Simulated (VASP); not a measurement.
# NaSr2Sn3 (R-3m) in VASP: further runs

The runs below take NaSr2Sn3 through single point, relaxation of cell and atoms, with PBE.

Program: VASP 6.6.1. These are calculated values, not measurements. Logs are shortened: lines on timing, memory, paths and dates and some standing lists are left out, and cuts for length are marked.

## 1. The cell of the first run

The structure is trigonal, space group R-3m (No. 166). Conventional cell: a = 6.467 Å, b = 6.467 Å, c = 15.194 Å, α = 90.00°, β = 90.00°, γ = 120.00°. Within 4.1 Å of Na (site symmetry -3m) lie 6 Sn at 3.15 Å and 6 Sr at 3.78 Å. Within 4.8 Å of Sr (site symmetry 3m) lie 9 Sn at 3.65 to 3.76 Å and 3 Na at 3.78 Å and 4 Sr at 3.85 to 3.93 Å. Within 4.1 Å of Sn (site symmetry 2/m) lie 2 Na at 3.15 Å and 4 Sn at 3.23 Å and 6 Sr at 3.65 to 3.76 Å.

The cell was generated, and may not be a known phase.

## 2. Single point, PBE

Contents of INCAR:

```
SYSTEM = NaSr2Sn3
  PREC = Accurate
  ENCUT = 520
  EDIFF = 1E-6
  ISMEAR = 0
  SIGMA = 0.1
  LREAL = .False.
  LASPH = .True.
  NELM = 100
  ALGO = Fast
  ISIF = 2
  LWAVE = .False.
  LCHARG = .True.
  GGA = PE
  LELF = .True.
  LVHAR = .True.
  NBANDS = 44
```

Contents of KPOINTS:

```
regular mesh
0
Gamma
  6 6 6
  0 0 0
```

Contents of POSCAR:

```
NaSr2Sn3
1.0
    3.2334058743      1.8668077519      5.0646617580
   -3.2334058743      1.8668077519      5.0646617580
    0.0000000000     -3.7336155039      5.0646617580
Na Sr Sn
1 2 3
Direct
    0.5000000000      0.5000000000      0.5000000000
    0.1265866708      0.1265866708      0.1265866708
    0.8734133292      0.8734133292      0.8734133292
    0.5000000000      0.5000000000      0.0000000000
    0.5000000000      0.0000000000      0.5000000000
    0.0000000000      0.5000000000      0.5000000000
```

Potentials or basis: VASP PAW PBE potentials, release 64 (Na_pv, Sr_sv, Sn_d).

The run is started by

```console
cat potpaw_PBE.64/Na_pv/POTCAR potpaw_PBE.64/Sr_sv/POTCAR potpaw_PBE.64/Sn_d/POTCAR > POTCAR
mpirun -np 1 vasp_std > vasp.out
```

OUTCAR:

```text
SYSTEM = NaSr2Sn3
   PREC = Accurate
   ENCUT = 520
   EDIFF = 1E-6
   ISMEAR = 0
   LREAL = .False.
   LASPH = .True.
   NELM = 100
   ISIF = 2
   GGA = PE

 ion  position               nearest neighbor table
   1  0.500  0.500  0.500-   5 3.15   6 3.15   5 3.15   6 3.15   4 3.15   4 3.15   3 3.78   2 3.78
                             3 3.78   2 3.78   3 3.78   2 3.78
   2  0.127  0.127  0.127-   4 3.65   5 3.65   6 3.65   6 3.76   5 3.76   4 3.76   4 3.76   5 3.76
                             6 3.76   1 3.78   1 3.78   1 3.78   3 3.85   3 3.93   3 3.93   3 3.93
   3  0.873  0.873  0.873-   4 3.65   5 3.65   6 3.65   6 3.76   5 3.76   4 3.76   4 3.76   6 3.76
                             5 3.76   1 3.78   1 3.78   1 3.78   2 3.85   2 3.93   2 3.93   2 3.93
   4  0.500  0.500  0.000-   1 3.15   1 3.15   5 3.23   6 3.23   5 3.23   6 3.23   3 3.65   2 3.65
                             3 3.76   2 3.76   3 3.76   2 3.76
   5  0.500  0.000  0.500-   1 3.15   1 3.15   6 3.23   6 3.23   4 3.23   4 3.23   3 3.65   2 3.65
                             3 3.76   2 3.76   2 3.76   3 3.76
   6  0.000  0.500  0.500-   1 3.15   1 3.15   5 3.23   5 3.23   4 3.23   4 3.23   3 3.65   2 3.65
                             2 3.76   3 3.76   2 3.76   3 3.76

  LATTYP: Found a trigonal (rhomboedric) cell.
 ALAT       =     6.2921127973
 COS(alpha) =     0.4718498073

  Lattice vectors:

 A1 = (   3.2334058743,   1.8668077519,   5.0646617580)
 A2 = (  -3.2334058743,   1.8668077519,   5.0646617580)
 A3 = (   0.0000000000,  -3.7336155039,   5.0646617580)

Analysis of symmetry for initial positions (statically):
=====================================================================
 Subroutine PRICEL returns:
 Original cell was already a primitive cell.

 Routine SETGRP: Setting up the symmetry group for a
 trigonal (rhombohedral) supercell.

 Subroutine GETGRP returns: Found 12 space group operations
 (whereof 12 operations were pure point group operations)
 out of a pool of 12 trial point group operations.

The static configuration has the point symmetry D_3d.

Analysis of symmetry for dynamics (positions and initial velocities):
=====================================================================
 Subroutine PRICEL returns:
 Original cell was already a primitive cell.

 Routine SETGRP: Setting up the symmetry group for a
 trigonal (rhombohedral) supercell.

 Subroutine GETGRP returns: Found 12 space group operations
 (whereof 12 operations were pure point group operations)
 out of a pool of 12 trial point group operations.

The dynamic configuration has the point symmetry D_3d.

 Subroutine INISYM returns: Found 12 space group operations
 (whereof 12 operations are pure point group operations),
 and found     1 'primitive' translations

----------------------------------------------------------------------------------------

                                     Primitive cell

  volume of cell :     183.4263

  direct lattice vectors                    reciprocal lattice vectors
     3.233405874  1.866807752  5.064661758     0.154635706  0.089278966  0.065815517
    -3.233405874  1.866807752  5.064661758    -0.154635706  0.089278966  0.065815517
     0.000000000 -3.733615504  5.064661758     0.000000000 -0.178557933  0.065815517

  length of vectors
     6.292112797  6.292112797  6.292112797     0.190301387  0.190301387  0.190301387

  position of ions in fractional coordinates (direct lattice)
     0.500000000  0.500000000  0.500000000
     0.126586671  0.126586671  0.126586671
     0.873413329  0.873413329  0.873413329
     0.500000000  0.500000000  1.000000000
     0.500000000  0.000000000  0.500000000
     0.000000000  0.500000000  0.500000000

  ion indices of the primitive-cell ions
   primitive index   ion index
                 1           1
                 2           2
                 3           3
                 4           4
                 5           5
                 6           6

----------------------------------------------------------------------------------------

 KPOINTS: regular mesh

Automatic generation of k-mesh.
 Grid dimensions read from file:
 generate k-points for:    6    6    6

 Generating k-lattice:

  Cartesian coordinates                     Fractional coordinates (reciprocal lattice)
     0.025772618  0.014879828  0.010969253     0.166666667  0.000000000  0.000000000
    -0.025772618  0.014879828  0.010969253     0.000000000  0.166666667  0.000000000
     0.000000000 -0.029759655  0.010969253    -0.000000000 -0.000000000  0.166666667

  Length of vectors
     0.031716898  0.031716898  0.031716898

  Shift w.r.t. Gamma in fractional coordinates (k-lattice)
     0.000000000  0.000000000  0.000000000

 Subroutine IBZKPT returns following result:
 ===========================================

 Found     32 irreducible k-points:

 Following reciprocal coordinates:
            Coordinates               Weight
  0.000000  0.000000  0.000000      1.000000
  0.166667 -0.000000 -0.000000      6.000000
  0.333333 -0.000000  0.000000      6.000000
  0.500000  0.000000  0.000000      3.000000
  0.166667  0.166667 -0.000000      6.000000
  0.333333  0.166667  0.000000     12.000000
[... 16 lines left out ...]
  0.500000  0.500000  0.166667      6.000000
 -0.333333  0.500000  0.166667     12.000000
 [... further k-points ...]
   k-points           NKPTS =     32   k-points in BZ     NKDIM =     32   number of bands    NBANDS=     44
   number of dos      NEDOS =    301   number of ions     NIONS =      6
   total plane-waves  NPLWV = 110592
   dimension x,y,z NGX =    48 NGY =   48 NGZ =   48
   dimension x,y,z NGXF=    96 NGYF=   96 NGZF=   96
   ions per type =               1   2   3
   NGX,Y,Z   is equivalent  to a cutoff of  12.68, 12.68, 12.68 a.u.
   NGXF,Y,Z  is equivalent  to a cutoff of  25.36, 25.36, 25.36 a.u.
 SYSTEM =  NaSr2Sn3
   PREC   = accura    normal or accurate (medium, high low for compatibility)
   ISTART =      0    job   : 0-new  1-cont  2-samecut
   ICHARG =      2    charge: 1-file 2-atom 10-const
   ISPIN  =      1    spin polarized calculation?
   LNONCOLLINEAR =      F non collinear calculations
   LSORBIT =      F    spin-orbit coupling
   LASPH  =      T    aspherical Exc in radial PAW
   ENCUT  =  520.0 eV  38.22 Ry    6.18 a.u.  11.70 11.70 11.70*2*pi/ulx,y,z
   NELM   =    100;   NELMIN=  2; NELMDL= -5     # of ELM steps
   EDIFF  = 0.1E-05   stopping-criterion for ELM
   LREAL  =      F    real-space projection
   EDIFFG = 0.1E-04   stopping-criterion for IOM
   NSW    =      0    number of steps for IOM
   IBRION =     -1    ionic relax: 0-MD 1-quasi-New 2-CG
   NFREE  =      0    steps in history (QN), initial steepest desc. (CG)
   ISIF   =      2    stress and relaxation
   ISYM   =      2    0-nonsym 1-usesym 2-fastsym
   POTIM  = 0.5000    time-step for ionic-motion
   TEBEG  =    0.0;   TEEND  =   0.0 temperature during run
   PSTRESS=    0.0 pullay stress
   NELECT =      69.0000    total number of electrons
   NUPDOWN=      -1.0000    fix difference up-down
   EMIN   =  10.00;   EMAX   =-10.00  energy-range for DOS
   EFERMI =   0.00;   METHOD = LEGACY
   ISMEAR =     0;   SIGMA  =   0.10  broadening in eV -4-tet -1-fermi 0-gaus
   EFERMI_NEDOS =   21; number of points for ismear=-14 and -15
   IALGO  =     68    algorithm
   IMIX   =      4    mixing-type and parameters
     AMIX     =   0.40;   BMIX     =  1.00
     AMIX_MAG =   1.60;   BMIX_MAG =  1.00
  volume/ion in A,a.u.               =      30.57       206.30
  Fermi-wavevector in a.u.,A,eV,Ry     =   1.181782  2.233244 19.002014  1.396609
  Thomas-Fermi vector in A             =   2.318049
   LORBIT       =      0    0 simple, 1 ext, 2 COOP (PROOUT), +10 PAW based schemes
   GGA     = PE    functional components
   LHFCALC =     F    Hartree Fock is set to
   AEXX    =    0.0000 exact exchange contribution
   IVDW    =     0    specifies the selected vdW correction
   LEPSILON=     F    determine dielectric tensor
   LRPA    =     F    only Hartree local field effects (RPA)
 non-spin polarized calculation
 RMM-DIIS sequential band-by-band and
 Gauss-broadening in eV      SIGMA  =   0.10
  energy-cutoff  :      520.00
  volume of cell :      183.43
 maximum number of plane-waves:      4978
   NGX = 23   NGY = 23   NGZ = 23

 number of electron      68.9999991 magnetization

 Free energy of the ion-electron system (eV)
  ---------------------------------------------------
  ext. energy  EPLUGINS =         0.00000000
  ---------------------------------------------------
  free energy    TOTEN  =       -18.77077768 eV

  energy without entropy =      -18.75243727  energy(sigma->0) =      -18.76160747

 E-fermi :   4.8399     XC(G=0):  -9.1804

 val. band max:        4.8219256804   @ k =  -0.3333   0.1667  -0.0000
 cond. band min:       4.8629261930   @ k =  -0.3333  -0.3333   0.1667
 fundamental gap:      0.0410005126
 Fermi energy:         4.8398740596

 k-point     1 :       0.0000    0.0000    0.0000
  band No.  band energies     occupation
      1     -31.2346      2.00000
      2     -31.2037      2.00000
      3     -19.0791      2.00000
      4     -19.0740      2.00000
      5     -19.0740      2.00000
      6     -16.4777      2.00000
[... 36 lines left out ...]
     43       9.3254      0.00000
     44       9.3857      0.00000

 k-point     2 :       0.1667   -0.0000   -0.0000
  band No.  band energies     occupation
      1     -31.2332      2.00000
      2     -31.2051      2.00000
      3     -19.0794      2.00000
      4     -19.0742      2.00000
      5     -19.0740      2.00000
      6     -16.4674      2.00000
[... 36 lines left out ...]
     43       8.9202      0.00000
     44       9.2952      0.00000

 k-point     3 :       0.3333   -0.0000    0.0000
  band No.  band energies     occupation
      1     -31.2297      2.00000
      2     -31.2086      2.00000
      3     -19.0803      2.00000
      4     -19.0744      2.00000
      5     -19.0741      2.00000
      6     -16.4512      2.00000
[... 36 lines left out ...]
     43       8.6209      0.00000
     44       9.1162      0.00000

 k-point     4 :       0.5000    0.0000    0.0000
  band No.  band energies     occupation
      1     -31.2275      2.00000
      2     -31.2108      2.00000
      3     -19.0807      2.00000
      4     -19.0745      2.00000
      5     -19.0741      2.00000
      6     -16.4472      2.00000
[... 882 lines left out ...]
     43       8.4351      0.00000
     44       8.9777      0.00000

 k-point    23 :       0.5000    0.5000    0.1667
  band No.  band energies     occupation
      1     -31.2223      2.00000
      2     -31.2160      2.00000
      3     -19.0825      2.00000
      4     -19.0753      2.00000
      5     -19.0746      2.00000
      6     -16.4507      2.00000
[... 36 lines left out ...]
     43       8.1653      0.00000
     44       8.8572      0.00000

 k-point    24 :      -0.3333    0.5000    0.1667
  band No.  band energies     occupation
      1     -31.2203      2.00000
      2     -31.2180      2.00000
      3     -19.0821      2.00000
      4     -19.0751      2.00000
      5     -19.0745      2.00000
      6     -16.4356      2.00000
[... 36 lines left out ...]
     43       8.1388      0.00000
     44       8.4031      0.00000

 [... further k-points ...]

------------------------ aborting loop because EDIFF is reached ----------------------------------------

  FORCE on cell =-STRESS in cart. coord.  units (eV):
  Direction    XX          YY          ZZ          XY          YZ          ZX
  --------------------------------------------------------------------------------------
  -------------------------------------------------------------------------------------
  Total        0.0120267      0.0120267      0.0114251      0.0000000     -0.0000000      0.0000000
  in kB        0.1050495      0.1050495      0.0997949      0.0000000     -0.0000000      0.0000000
  external PRESSURE =       0.1032979 kB  Pullay stress =       0.0000000 kB

 VOLUME and BASIS-vectors are now :
 -----------------------------------------------------------------------------
  energy-cutoff  :      520.00
  volume of cell :      183.43
      direct lattice vectors                 reciprocal lattice vectors
     3.233405874  1.866807752  5.064661758     0.154635706  0.089278966  0.065815517
    -3.233405874  1.866807752  5.064661758    -0.154635706  0.089278966  0.065815517
     0.000000000 -3.733615504  5.064661758     0.000000000 -0.178557933  0.065815517

 POSITION                                       TOTAL-FORCE (eV/Angst)
 -----------------------------------------------------------------------------------
      0.00000     -0.00000      7.59699         0.000000      0.000000     -0.000000
      0.00000     -0.00000      1.92336         0.000000     -0.000000      0.000042
      0.00000     -0.00000     13.27063         0.000000      0.000000     -0.000042
      0.00000      1.86681      5.06466        -0.000000      0.000000     -0.000000
      1.61670     -0.93340      5.06466        -0.000000      0.000000     -0.000000
     -1.61670     -0.93340      5.06466         0.000000      0.000000     -0.000000
 -----------------------------------------------------------------------------------
    total drift:                                0.000000      0.000000     -0.000000

  FREE ENERGIE OF THE ION-ELECTRON SYSTEM (eV)
  ---------------------------------------------------
  free  energy   TOTEN  =       -18.7707776770 eV

  energy  without entropy=      -18.7524372688  energy(sigma->0) =      -18.76160747
```

Wall time 8.7 min (1 thread of Intel Xeon 6975P-C (Granite Rapids), shared host); peak memory 0.47 GiB.

Results:

- Free energy: -18.7708 eV
- Pressure: 0.0 GPa
- Band gap on the k mesh: zero (an odd number of electrons rules out a gap without spin polarisation)

Caveat: spin-orbit coupling is left out, which moves the levels of the heavy elements.

## 3. Relaxation of cell and atoms, PBE

This run uses another cell than the first one, of 30.94 Å³/atom.

Contents of INCAR:

```
SYSTEM = NaSr2Sn3
  PREC = Accurate
  ENCUT = 600
  EDIFF = 1E-6
  ISMEAR = 0
  SIGMA = 0.1
  LREAL = .FALSE.
  LASPH = .TRUE.
  NELM = 60
  ALGO = Fast
  ISIF = 3
  LWAVE = .FALSE.
  LCHARG = .FALSE.
  GGA = PE
  IBRION = 2
  NSW = 100
  EDIFFG = -0.01
```

Contents of KPOINTS:

```
Automatic mesh
0
G
  6 6 6
  0 0 0
```

Contents of POSCAR:

```
NaSr2Sn3
1.0
    3.1760529600      1.8336950300      5.3127708400
   -3.1760529600      1.8336950300      5.3127708400
    0.0000000000     -3.6673900600      5.3127708400
Na Sr Sn
1 2 3
Direct
    0.5000000000      0.5000000000      0.5000000000
    0.1245568100      0.1245568100      0.1245568100
    0.8754431900      0.8754431900      0.8754431900
    0.5000000000      0.5000000000      0.0000000000
    0.5000000000      0.0000000000      0.5000000000
    0.0000000000      0.5000000000      0.5000000000
```

Potentials or basis: VASP PAW PBE potentials, release 64 (Na_pv, Sr_sv, Sn_d).

The run is started by

```console
cat potpaw_PBE.64/Na_pv/POTCAR potpaw_PBE.64/Sr_sv/POTCAR potpaw_PBE.64/Sn_d/POTCAR > POTCAR
mpirun -np 1 vasp_std > vasp.out
```

It took 59 min on 1 thread of Intel Xeon 6975P-C (Granite Rapids), shared host; peak memory 0.59 GiB.

The run converged. Its results:

```yaml
Free_energy: -18.7708 eV
Relaxed_volume: 30.61 Å³/atom
Relaxed_cell: a = 6.294 Å, b = 6.294 Å, c = 6.294 Å, α = 61.86°, β = 61.86°, γ = 61.86°
Space_group_after_relaxing_to_0.1_Å: R-3m (No. 166)
Energy_gained_by_relaxing: 17.5 meV/atom
Ionic_steps: 12
Pressure_after_relaxing: 0.0 GPa
Band_gap_on_the_k_mesh: zero (an odd number of electrons rules out a gap without spin polarisation)
```

Forces on the atoms (eV/Å):
```
Na   0.000  0.000  0.000
Sr   0.000  0.000  0.002
Sr   0.000  0.000 -0.002
Sn   0.000  0.000  0.000
Sn   0.000  0.000  0.000
Sn   0.000  0.000  0.000
```

Step by step:
| step | energy change (eV) | largest force (eV/Å) | pressure (GPa) | volume (Å³) |
| --- | --- | --- | --- | --- |
| 1 | 0.0000 | 0.0130 | -0.22 | 185.65 |
| 2 | -0.0819 | 0.0644 | -0.17 | 184.45 |
| 3 | -0.1019 | 0.0944 | -0.02 | 183.52 |
| 4 | -0.1021 | 0.0960 | 0.00 | 183.42 |
| 5 | -0.1021 | 0.0964 | 0.00 | 183.37 |
| 6 | -0.1030 | 0.0835 | 0.02 | 183.37 |
| 7 | -0.1046 | 0.0316 | 0.04 | 183.35 |
| 8 | -0.1027 | 0.0739 | 0.08 | 183.32 |
| 9 | -0.1048 | 0.0063 | 0.05 | 183.35 |
| 10 | -0.1048 | 0.0010 | 0.05 | 183.35 |
| 11 | -0.1049 | 0.0008 | -0.04 | 183.84 |
| 12 | -0.1049 | 0.0022 | -0.01 | 183.67 |

Final structure:
```xyz
6
Lattice="3.2352 1.8678 5.0659 -3.2352 1.8678 5.0659 0.0000 -3.7356 5.0659" Properties=species:S:1:pos:R:3 pbc="T T T"
Na    0.0000    0.0000    7.5989
Sr    0.0000    0.0000    1.9232
Sr    0.0000    0.0000   13.2746
Sn    0.0000    1.8678    5.0659
Sn    1.6176   -0.9339    5.0659
Sn   -1.6176   -0.9339    5.0659
```

Levels at points of the mesh, in eV from the Fermi level:
| k point | band 32 | band 33 | band 34 | band 35 | band 36 | band 37 | band 38 | band 39 |
| --- | --- | --- | --- | --- | --- | --- | --- | --- |
| (0.00, 0.00, 0.00) | -2.45 | -1.84 | -0.78 | -0.78 | -0.04 | 1.07 | 2.28 | 2.28 |
| (0.50, 0.00, 0.00) | -1.63 | -0.53 | -0.18 | 0.08 | 0.42 | 0.66 | 1.05 | 1.65 |
| (0.50, 0.50, 0.00) | -1.99 | -0.05 | 0.11 | 0.38 | 0.60 | 0.71 | 1.74 | 1.81 |
| (0.50, 0.50, 0.50) | -2.26 | -2.26 | 0.06 | 0.06 | 0.48 | 2.52 | 2.52 | 3.11 |

Caveat: spin-orbit coupling is left out, which moves the levels of the heavy elements.

The gap in the log of VASP goes by the Fermi energy; the results here count the filled bands.